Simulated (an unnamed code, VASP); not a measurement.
## ZnS in VASP and in the unnamed code

```
Zn S
1.0
    -3.80672    0.00000    0.00000
    -1.90336   -3.29672    0.00000
    -4.75821   -2.74715   12.49147
Zn S
4 4
Cartesian
  -1.9034 -1.0989 11.3228
  -1.9034 -1.0989 5.0771
  -3.8067 -2.1978 1.9542
  -3.8067 -2.1978 8.2000
  -1.9034 -1.0989 1.1687
  -1.9034 -1.0989 7.4144
  -3.8067 -2.1978 4.2915
  -3.8067 -2.1978 10.5373
```

Alike in both runs: task single point; functional r2SCAN; k mesh 7 × 7 × 2; occupations gaussian, width 0.05 eV; no spin polarisation.

|  | VASP | unnamed code |
| --- | --- | --- |
| version | VASP 6.6.1 | unnamed code |
| potentials or method | VASP PAW PBE potentials, release 64 (Zn, S) | scalar-relativistic, plane waves, PAW |
| plane-wave cutoff (eV) | 520 | 500 |
| valence electrons in the cell | 72 | 72 |

```tsv
	VASP	unnamed code	unnamed code less VASP
gap on the k mesh at the Fermi level (eV)	2.49	2.48	-0.005
least direct gap on the mesh (eV)	2.49	2.48	-0.005
pressure (GPa)	-0.6	-0.6	-0.01
traceless stress, the component that is largest in VASP (GPa)	-1.43	-1.43	-0.002
rms of the force components (eV/Å)	0.184	0.186	+0.0016
```

VASP's potentials were made for PBE, not for r2SCAN. Atom by atom the forces differ by 0.006 eV/Å (rms over components).

Cost of the runs:

|  | VASP | unnamed code |
| --- | --- | --- |
| wall time | not given | 25 s |
| run on | 1 core | 2 threads |
| processor | Intel Xeon 6975P-C (Granite Rapids) | Arm Neoverse V2 |
| launch command | `mpirun -np 1 vasp_std > vasp.out` | `dft run input.yaml --threads 2 --pin off --max-ram 5120MiB --backend cpu --events-out ev --progress --plain --runs-dir out` |

Each run was timed once on a shared host, so it is rough. A run may also have computed things that aren't shown. The unnamed code was a development build. These times show the scale of the cost.
